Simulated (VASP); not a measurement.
# NdAgO4 (Cmmm) in VASP: notebook, part 2 of 3

VASP 6.6.1. The steps go on from the part before.

**3. Single point, PBE**

This run uses another cell than the first one, of 14.34 Å³/atom.

Input file INCAR:

```
SYSTEM = NdAgO4
  PREC = Accurate
  ENCUT = 600
  EDIFF = 1E-6
  ISMEAR = 0
  SIGMA = 0.1
  LREAL = .FALSE.
  LASPH = .TRUE.
  NELM = 200
  ALGO = Normal
  ISIF = 2
  LWAVE = .FALSE.
  LCHARG = .FALSE.
  GGA = PE
  NBANDS = 32
  GGA_COMPAT = .FALSE.
  LMAXMIX = 6
```

Input file KPOINTS:

```
regular mesh
0
G
  4 4 4
  0 0 0
```

Input file POSCAR:

```
NdAgO4
1.0
    2.4666634600     -4.3239633100      0.0000000000
    2.4666634600      4.3239633100      0.0000000000
    0.0000000000      0.0000000000      4.0342599400
Nd Ag O
1 1 4
Direct
    0.0000000000      0.0000000000      0.0000000000
    0.5000000000      0.5000000000      0.5000000000
    0.6692000000      0.3308000000      0.0000000000
    0.3308000000      0.6692000000      0.0000000000
    0.5000000000      0.0000000000      0.5000000000
    0.0000000000      0.5000000000      0.5000000000
```

Potentials or basis: VASP PAW PBE potentials, release 64 (Nd_3, Ag, O), 4f in core.

Command:

```
$ cat potpaw_PBE.64/Nd_3/POTCAR potpaw_PBE.64/Ag/POTCAR potpaw_PBE.64/O/POTCAR > POTCAR
$ mpirun -np 1 vasp_std > vasp.out
```

OUTCAR:

```text
SYSTEM = NdAgO4
   PREC = Accurate
   ENCUT = 600
   EDIFF = 1E-6
   ISMEAR = 0
   LREAL = .FALSE.
   LASPH = .TRUE.
   NELM = 200
   ISIF = 2
   GGA = PE

 ion  position               nearest neighbor table
   1  0.000  0.000  0.000-   3 2.86   4 2.86   3 2.87   4 2.87   3 2.87   4 2.87   2 3.19   2 3.19
                             2 3.19   2 3.19
   2  0.500  0.500  0.500-   5 2.49   6 2.49   5 2.49   6 2.49   3 2.49   4 2.49   3 2.49   4 2.49
                             1 3.19   1 3.19   1 3.19   1 3.19
   3  0.669  0.331  0.000-   2 2.49   2 2.49   1 2.86   1 2.87   1 2.87
   4  0.331  0.669  0.000-   2 2.49   2 2.49   1 2.86   1 2.87   1 2.87
   5  0.500  0.000  0.500-   2 2.49   2 2.49
   6  0.000  0.500  0.500-   2 2.49   2 2.49

  LATTYP: Found a base centered orthorhombic cell.
 ALAT       =     4.9333269200
 B/A-ratio  =     1.7529603775
 C/A-ratio  =     0.8177564563

  Lattice vectors:

 A1 = (   2.4666634600,  -4.3239633100,   0.0000000000)
 A2 = (   2.4666634600,   4.3239633100,   0.0000000000)
 A3 = (   0.0000000000,   0.0000000000,   4.0342599400)

Analysis of symmetry for initial positions (statically):
=====================================================================
 Subroutine PRICEL returns:
 Original cell was already a primitive cell.

 Routine SETGRP: Setting up the symmetry group for a
 base centered orthorhombic supercell.

 Subroutine GETGRP returns: Found  8 space group operations
 (whereof  8 operations were pure point group operations)
 out of a pool of  8 trial point group operations.

The static configuration has the point symmetry D_2h.

Analysis of symmetry for dynamics (positions and initial velocities):
=====================================================================
 Subroutine PRICEL returns:
 Original cell was already a primitive cell.

 Routine SETGRP: Setting up the symmetry group for a
 base centered orthorhombic supercell.

 Subroutine GETGRP returns: Found  8 space group operations
 (whereof  8 operations were pure point group operations)
 out of a pool of  8 trial point group operations.

The dynamic configuration has the point symmetry D_2h.

 Subroutine INISYM returns: Found  8 space group operations
 (whereof  8 operations are pure point group operations),
 and found     1 'primitive' translations

----------------------------------------------------------------------------------------

                                     Primitive cell

  volume of cell :      86.0569

  direct lattice vectors                    reciprocal lattice vectors
     2.466663460 -4.323963310  0.000000000     0.202702966 -0.115634654  0.000000000
     2.466663460  4.323963310  0.000000000     0.202702966  0.115634654  0.000000000
     0.000000000  0.000000000  4.034259940     0.000000000  0.000000000  0.247876938

  length of vectors
     4.978060599  4.978060599  4.034259940     0.233366376  0.233366376  0.247876938

  position of ions in fractional coordinates (direct lattice)
     0.000000000  0.000000000  0.000000000
     0.500000000  0.500000000  0.500000000
     0.669200000  0.330800000  0.000000000
     0.330800000  0.669200000  0.000000000
     0.500000000  0.000000000  0.500000000
[... 35 lines left out ...]
 Found     21 irreducible k-points:

 Following reciprocal coordinates:
            Coordinates               Weight
  0.000000  0.000000  0.000000      1.000000
  0.250000  0.000000  0.000000      4.000000
  0.500000  0.000000  0.000000      2.000000
  0.250000  0.250000  0.000000      2.000000
  0.500000  0.250000  0.000000      4.000000
 -0.250000  0.250000  0.000000      2.000000
[... 13 lines left out ...]
 -0.250000  0.250000  0.500000      2.000000
  0.500000  0.500000  0.500000      1.000000
   k-points           NKPTS =     21   k-points in BZ     NKDIM =     21   number of bands    NBANDS=     32
   number of dos      NEDOS =    301   number of ions     NIONS =      6
   total plane-waves  NPLWV =  51200
   dimension x,y,z NGX =    40 NGY =   40 NGZ =   32
   dimension x,y,z NGXF=    80 NGYF=   80 NGZF=   64
   ions per type =               1   1   4
   NGX,Y,Z   is equivalent  to a cutoff of  13.36, 13.36, 13.19 a.u.
   NGXF,Y,Z  is equivalent  to a cutoff of  26.72, 26.72, 26.37 a.u.
 SYSTEM =  NdAgO4
   PREC   = accura    normal or accurate (medium, high low for compatibility)
   ISTART =      0    job   : 0-new  1-cont  2-samecut
   ICHARG =      2    charge: 1-file 2-atom 10-const
   ISPIN  =      1    spin polarized calculation?
   LNONCOLLINEAR =      F non collinear calculations
   LSORBIT =      F    spin-orbit coupling
   LASPH  =      T    aspherical Exc in radial PAW
   ENCUT  =  600.0 eV  44.10 Ry    6.64 a.u.   9.94  9.94  8.06*2*pi/ulx,y,z
   NELM   =    200;   NELMIN=  2; NELMDL= -5     # of ELM steps
   EDIFF  = 0.1E-05   stopping-criterion for ELM
   LREAL  =      F    real-space projection
   EDIFFG = 0.1E-04   stopping-criterion for IOM
   NSW    =      0    number of steps for IOM
   IBRION =     -1    ionic relax: 0-MD 1-quasi-New 2-CG
   NFREE  =      0    steps in history (QN), initial steepest desc. (CG)
   ISIF   =      2    stress and relaxation
   ISYM   =      2    0-nonsym 1-usesym 2-fastsym
   POTIM  = 0.5000    time-step for ionic-motion
   TEBEG  =    0.0;   TEEND  =   0.0 temperature during run
   PSTRESS=    0.0 pullay stress
   NELECT =      46.0000    total number of electrons
   NUPDOWN=      -1.0000    fix difference up-down
   EMIN   =  10.00;   EMAX   =-10.00  energy-range for DOS
   EFERMI =   0.00;   METHOD = LEGACY
   ISMEAR =     0;   SIGMA  =   0.10  broadening in eV -4-tet -1-fermi 0-gaus
   EFERMI_NEDOS =   21; number of points for ismear=-14 and -15
   IALGO  =     38    algorithm
   IMIX   =      4    mixing-type and parameters
     AMIX     =   0.40;   BMIX     =  1.00
     AMIX_MAG =   1.60;   BMIX_MAG =  1.00
  volume/ion in A,a.u.               =      14.34        96.79
  Fermi-wavevector in a.u.,A,eV,Ry     =   1.328614  2.510717 24.017213  1.765215
  Thomas-Fermi vector in A             =   2.457838
   LORBIT       =      0    0 simple, 1 ext, 2 COOP (PROOUT), +10 PAW based schemes
   GGA     = PE    functional components
   LHFCALC =     F    Hartree Fock is set to
   AEXX    =    0.0000 exact exchange contribution
   IVDW    =     0    specifies the selected vdW correction
   LEPSILON=     F    determine dielectric tensor
   LRPA    =     F    only Hartree local field effects (RPA)
 non-spin polarized calculation
 Gauss-broadening in eV      SIGMA  =   0.10
  energy-cutoff  :      600.00
  volume of cell :       86.06
 maximum number of plane-waves:      2886
   NGX = 19   NGY = 19   NGZ = 17

 number of electron      46.0000003 magnetization

 Free energy of the ion-electron system (eV)
  ---------------------------------------------------
  ext. energy  EPLUGINS =         0.00000000
  ---------------------------------------------------
  free energy    TOTEN  =       -27.86782687 eV

  energy without entropy =      -27.84278212  energy(sigma->0) =      -27.85530450

 E-fermi :   3.1011     XC(G=0): -10.7831

 val. band max:        3.0887568547   @ k =   0.2500   0.2500   0.5000
 cond. band min:       3.1143552339   @ k =   0.2500   0.2500   0.0000
 fundamental gap:      0.0255983792
 Fermi energy:         3.1010506499

 k-point     1 :       0.0000    0.0000    0.0000
  band No.  band energies     occupation
      1     -35.2399      2.00000
      2     -16.3344      2.00000
      3     -16.1537      2.00000
      4     -15.9534      2.00000
      5     -14.7252      2.00000
      6     -12.9704      2.00000
[... 724 lines left out ...]
     31       8.0752      0.00000
     32      10.3502      0.00000

------------------------ aborting loop because EDIFF is reached ----------------------------------------

  FORCE on cell =-STRESS in cart. coord.  units (eV):
  Direction    XX          YY          ZZ          XY          YZ          ZX
  --------------------------------------------------------------------------------------
  -------------------------------------------------------------------------------------
  Total       -3.6715302    -20.0433714     -1.1346578      0.0000000      0.0000000      0.0000000
  in kB      -68.3552560   -373.1604282    -21.1246589      0.0000000      0.0000000      0.0000000
  external PRESSURE =    -154.2134477 kB  Pullay stress =       0.0000000 kB

 VOLUME and BASIS-vectors are now :
 -----------------------------------------------------------------------------
  energy-cutoff  :      600.00
  volume of cell :       86.06
      direct lattice vectors                 reciprocal lattice vectors
     2.466663460 -4.323963310  0.000000000     0.202702966 -0.115634654  0.000000000
     2.466663460  4.323963310  0.000000000     0.202702966  0.115634654  0.000000000
     0.000000000  0.000000000  4.034259940     0.000000000  0.000000000  0.247876938

 POSITION                                       TOTAL-FORCE (eV/Angst)
 -----------------------------------------------------------------------------------
      0.00000      0.00000      0.00000        -0.000000      0.000000     -0.000000
      2.46666      0.00000      2.01713        -0.000000      0.000000     -0.000000
      2.46666     -1.46323      0.00000        -0.000000      0.683523     -0.000000
      2.46666      1.46323      0.00000        -0.000000     -0.683523      0.000000
      1.23333     -2.16198      2.01713        -0.000000      0.000000     -0.000000
      1.23333      2.16198      2.01713         0.000000     -0.000000     -0.000000
 -----------------------------------------------------------------------------------
    total drift:                               -0.000000      0.000000      0.000000

  FREE ENERGIE OF THE ION-ELECTRON SYSTEM (eV)
  ---------------------------------------------------
  free  energy   TOTEN  =       -27.8678268731 eV

  energy  without entropy=      -27.8427821185  energy(sigma->0) =      -27.85530450
```

Run time: 1.9 min. Hardware: 1 thread of Intel Xeon 6975P-C (Granite Rapids), shared host; peak memory 0.25 GiB.

What came out:

| Quantity | Value |
| --- | --- |
| Free energy | -27.8678 eV |
| Pressure | -15.4 GPa |
| Largest force | 0.684 eV/Å |
| Band gap on the k mesh | zero (bands 23 and 24 overlap by 0.49 eV) |

Forces in eV/Å, atoms in the order of the input:
```
Nd   0.000  0.000  0.000
Ag   0.000  0.000  0.000
O    0.000  0.684  0.000
O    0.000 -0.684  0.000
O    0.000  0.000  0.000
O    0.000  0.000  0.000
```

Stress tensor (GPa, compression positive):
```
 -6.84   0.00   0.00
  0.00 -37.32   0.00
  0.00   0.00  -2.11
```

Caveat: the k points lie up to 0.39 Å⁻¹ apart; spin-orbit coupling is left out, which moves the levels of the heavy elements; the 4f electrons are frozen in the core, so they carry no moment and show no levels; the run has no spin polarisation. With open d or f shells a metallic result of PBE can be an artefact of self-interaction; +U or a hybrid may open a gap.

**4. Relaxation of cell and atoms, PBE**

This run uses another cell than the first one, of 14.34 Å³/atom.

Input file INCAR:

```
PREC     = Accurate       # precision mode
ENCUT    = 600            # plane-wave cutoff, eV
EDIFF    = 1E-7           # SCF threshold, eV
ISMEAR   = 0              # smearing method
SIGMA    = 0.1            # smearing width, eV
LREAL    = False          # projectors in reciprocal space
LASPH    = True           # aspherical terms in the spheres
NELM     = 200            # most SCF steps
ALGO     = Normal         # electronic algorithm
ISIF     = 3              # what is computed and relaxed
LWAVE    = False          # write WAVECAR
LCHARG   = False          # write CHGCAR
GGA      = PE             # functional
IBRION   = 2              # ionic algorithm
NSW      = 90             # ionic steps
EDIFFG   = -0.04          # ionic threshold
GGA_COMPAT= False        
NELMIN   = 4            
LMAXMIX  = 6              # l up to which the mixer works
```

Input file KPOINTS:

```
regular mesh
0
Gamma
  4 4 4
```

POSCAR is that of step 3.

Command:

```
$ cat potpaw_PBE.64/Nd_3/POTCAR potpaw_PBE.64/Ag/POTCAR potpaw_PBE.64/O/POTCAR > POTCAR
$ mpirun -np 1 vasp_std > vasp.out
```

Run time: 30 min. Hardware: 1 thread of Intel Xeon 6975P-C (Granite Rapids), shared host; peak memory 0.27 GiB.

Results (log left out):

- Free energy: -32.2415 eV
- Relaxed volume: 13.11 Å³/atom
- Relaxed cell: a = 4.009 Å, b = 4.009 Å, c = 4.937 Å, α = 90.00°, β = 90.00°, γ = 97.57°
- Space group after relaxing (to 0.1 Å): Cmmm (No. 65)
- Pressure after relaxing: 0.0 GPa
- Largest force after relaxing: 0.018 eV/Å
- Band gap on the k mesh: zero (bands 23 and 24 overlap by 0.50 eV)

Forces on the atoms (eV/Å):
```
Nd   0.000  0.000  0.000
Ag   0.000  0.000  0.000
O    0.000 -0.018  0.000
O    0.000  0.018  0.000
O    0.000  0.000  0.000
O    0.000  0.000  0.000
```

Stress tensor (GPa, compression positive):
```
 0.04  0.00  0.00
 0.00 -0.07  0.00
 0.00  0.00 -0.02
```

Final structure:
```cif
data_structure
_symmetry_space_group_name_H-M 'P 1'
_symmetry_Int_Tables_number 1
_cell_length_a 4.0086
_cell_length_b 4.0086
_cell_length_c 4.9373
_cell_angle_alpha 90.000
_cell_angle_beta 90.000
_cell_angle_gamma 97.570
_cell_volume 78.64
loop_
_atom_site_label
_atom_site_type_symbol
_atom_site_fract_x
_atom_site_fract_y
_atom_site_fract_z
_atom_site_occupancy
Nd1 Nd 0.00000 0.00000 0.00000 1
Ag1 Ag 0.50000 0.50000 0.50000 1
O1 O 0.61996 0.38004 0.00000 1
O2 O 0.38004 0.61996 0.00000 1
O3 O 0.50000 0.00000 0.50000 1
O4 O 0.00000 0.50000 0.50000 1
```

Levels at points of the mesh, in eV from the Fermi level:
```csv
k point,band 20,band 21,band 22,band 23,band 24,band 25,band 26,band 27
"(0.00, 0.00, 0.00)",-1.59,-1.42,-1.25,-0.54,-0.27,2.86,3.47,3.66
"(0.50, 0.00, 0.00)",-1.37,-0.55,-0.15,0.02,0.40,1.95,3.58,3.60
"(0.50, 0.50, 0.00)",-0.66,-0.45,0.09,0.13,3.63,3.94,4.37,5.19
"(0.00, 0.00, 0.50)",-1.85,-1.57,-0.73,-0.61,-0.37,3.62,4.05,5.36
"(0.50, 0.00, 0.50)",-0.91,-0.79,-0.43,-0.32,1.02,1.99,3.71,3.99
"(0.50, 0.50, 0.50)",-0.29,-0.25,-0.16,0.12,2.43,3.63,3.90,4.48
```

Caveat: the k points lie up to 0.40 Å⁻¹ apart in the final cell; a cell axis changed by over 15 % at a fixed basis, so the end point is rough; spin-orbit coupling is left out, which moves the levels of the heavy elements; the 4f electrons are frozen in the core, so they carry no moment and show no levels; the run has no spin polarisation. Spin polarisation is off, so any magnetic state and its effect on volume and gap are missing.

**5. Single point, PBE, collinear spin**

Input file INCAR:

```
ALGO     = Normal         # electronic algorithm
EDIFF    = 1E-6           # SCF threshold, eV
ENCUT    = 600            # plane-wave cutoff, eV
GGA      = PE             # functional
GGA_COMPAT= F            
ISIF     = 2              # what is computed and relaxed
ISMEAR   = 0              # smearing method
ISPIN    = 2              # spin polarisation
LASPH    = T              # aspherical terms in the spheres
LCHARG   = F              # write CHGCAR
LMAXMIX  = 6              # l up to which the mixer works
LORBIT   = 11             # projections on sites
LREAL    = F              # projectors in reciprocal space
LWAVE    = F              # write WAVECAR
MAGMOM   = 0 1 0 0 0 0    # initial moments
NBANDS   = 36             # bands
NELM     = 200            # most SCF steps
PREC     = Accurate       # precision mode
SIGMA    = 0.1            # smearing width, eV
```

Input file KPOINTS:

```
k-points
0
Gamma
  4 4 4
```

Input file POSCAR:

```
NdAgO4
1.0
    2.6370410590     -3.0058781808      0.0000000000
    2.6370410590      3.0058781808      0.0000000000
    0.0000000000      0.0000000000      5.0297760445
Nd Ag O
1 1 4
Direct
    0.0000000000      0.0000000000      0.0000000000
    0.5000000000      0.5000000000      0.5000000000
    0.6198310983      0.3801689017      0.0000000000
    0.3801689017      0.6198310983      0.0000000000
    0.5000000000      0.0000000000      0.5000000000
    0.0000000000      0.5000000000      0.5000000000
```

Command:

```
$ cat potpaw_PBE.64/Nd_3/POTCAR potpaw_PBE.64/Ag/POTCAR potpaw_PBE.64/O/POTCAR > POTCAR
$ mpirun -np 1 vasp_std > vasp.out
```

Wall time 2.3 min (1 thread of Intel Xeon 6975P-C (Granite Rapids), shared host); peak memory 0.3 GiB.

Results (log left out):

| Item | Value |
| --- | --- |
| Free energy | -32.2814 eV |
| Pressure | 0.1 GPa |
| Largest force | 0.176 eV/Å |
| Band gap on the k mesh | zero (filled and empty bands overlap) |
| Net moment | 0.00 μB per cell |
| Valence electrons inside the program's atomic spheres | Nd 8.46; Ag 9.90; O 4.96, 4.90 (each value once) |

Forces on the atoms (eV/Å):
```
Nd   0.000  0.000  0.000
Ag   0.000  0.000  0.000
O    0.000 -0.176  0.000
O    0.000  0.176  0.000
O    0.000  0.000  0.000
O    0.000  0.000  0.000
```

Stress tensor (GPa, compression positive):
```
-0.14  0.00  0.00
 0.00  0.43  0.00
 0.00  0.00 -0.09
```

Levels at points of the mesh, in eV from the Fermi level:
Spin up:
```tsv
k point	band 19	band 20	band 21	band 22	band 23	band 24	band 25	band 26	band 27	band 28
(0.00, 0.00, 0.00)	-2.44	-1.67	-1.39	-1.24	-0.62	-0.25	2.81	3.44	3.60	4.42
(0.50, 0.00, 0.00)	-1.62	-1.39	-0.61	-0.12	0.01	0.41	2.00	3.54	3.55	4.47
(0.50, 0.50, 0.00)	-0.79	-0.67	-0.43	0.12	0.13	3.68	3.78	4.32	4.61	5.10
(0.00, 0.00, 0.50)	-2.44	-1.98	-1.52	-0.77	-0.67	-0.34	3.57	3.95	4.86	4.91
(0.50, 0.00, 0.50)	-1.82	-0.97	-0.81	-0.40	-0.27	0.96	2.03	3.64	3.93	4.28
(0.50, 0.50, 0.50)	-0.68	-0.40	-0.23	-0.14	0.15	2.36	3.68	3.79	4.44	4.66
```
Spin down:
| k point | band 21 | band 22 | band 23 | band 24 | band 25 | band 26 |
| --- | --- | --- | --- | --- | --- | --- |
| (0.00, 0.00, 0.00) | -1.39 | -1.23 | -0.62 | -0.25 | 2.81 | 3.44 |
| (0.50, 0.00, 0.00) | -0.61 | -0.12 | 0.01 | 0.41 | 2.00 | 3.54 |
| (0.50, 0.50, 0.00) | -0.43 | 0.12 | 0.13 | 3.68 | 3.78 | 4.32 |
| (0.00, 0.00, 0.50) | -1.52 | -0.77 | -0.67 | -0.34 | 3.57 | 3.95 |
| (0.50, 0.00, 0.50) | -0.80 | -0.40 | -0.27 | 0.96 | 2.03 | 3.64 |
| (0.50, 0.50, 0.50) | -0.23 | -0.14 | 0.15 | 2.36 | 3.68 | 3.79 |

Caveat: the k points lie up to 0.40 Å⁻¹ apart; the magnetic or orbital state may not be the lowest; the moments typed at the start vanished in this run; spin-orbit coupling is left out, which moves the levels of the heavy elements; the 4f electrons are frozen in the core, so they carry no moment and show no levels. With open d or f shells a metallic result of PBE can be an artefact of self-interaction; +U or a hybrid may open a gap.

[end of part 2 of 3]

The gap in the log of VASP goes by the Fermi energy; the results here count the filled bands.